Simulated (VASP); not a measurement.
Wanted: the native input for a VASP 6.6.1 run.

- Task: relaxation of cell and atoms
- Functional: LDA
- Potentials or basis: VASP PAW LDA potentials, release 64 (Ca_sv)
- Cutoff: 600 eV
- k mesh: 8 × 8 × 8
- Occupations: fermi-dirac, width 0.02 eV
- Spin: no spin polarisation
- Dipole correction: no
- Further INCAR settings: ALGO = Normal; EDIFF = 1e-06; IBRION = 2; EDIFFG = -0.005; NSW = 80; ISIF = 3

The structure of Ca lies in POSCAR:

```
Ca
1.0
   -2.1917583846      2.1917583846      2.1917583846
    2.1917583846     -2.1917583846      2.1917583846
    2.1917583846      2.1917583846     -2.1917583846
Ca
1
Direct
    0.0000000000      0.0000000000      0.0000000000
```

This isn't the form of Ca at room conditions, which is fcc.

One way to write it, as run:

INCAR

```
SYSTEM = Ca
PREC = Accurate
ENCUT = 600
EDIFF = 1E-6
ISMEAR = -1
SIGMA = 0.02
LREAL = .False.
LASPH = .True.
NELM = 60
ALGO = Normal
ISIF = 3
LWAVE = .False.
LCHARG = .False.
IBRION = 2
NSW = 80
EDIFFG = -0.005
```

KPOINTS

```
Automatic mesh
0
Gamma
  8 8 8
  0 0 0
```

Potentials or basis: VASP PAW LDA potentials, release 64 (Ca_sv).

The run is started by

```bash
$ cat potpaw_LDA.64/Ca_sv/POTCAR > POTCAR
$ mpirun -np 1 vasp_std > vasp.out
```

Results of the run:

- Relaxed volume: 37.47 Å³/atom
- Relaxed cell: a = 3.651 Å, b = 3.651 Å, c = 3.651 Å, α = 109.47°, β = 109.47°, γ = 109.47°
- Space group after relaxing (to 0.1 Å): Im-3m (No. 229)
- Energy gained by relaxing: 29.1 meV/atom
- Ionic steps: 4
- Pressure after relaxing: 0.0 GPa
- Band gap on the k mesh: zero (bands 5 and 6 overlap by 0.48 eV)

Run time: 24 s on 1 thread of Intel(R) Xeon(R) Platinum 8488C (Sapphire Rapids), on a shared host, peak memory 0.16 GiB.
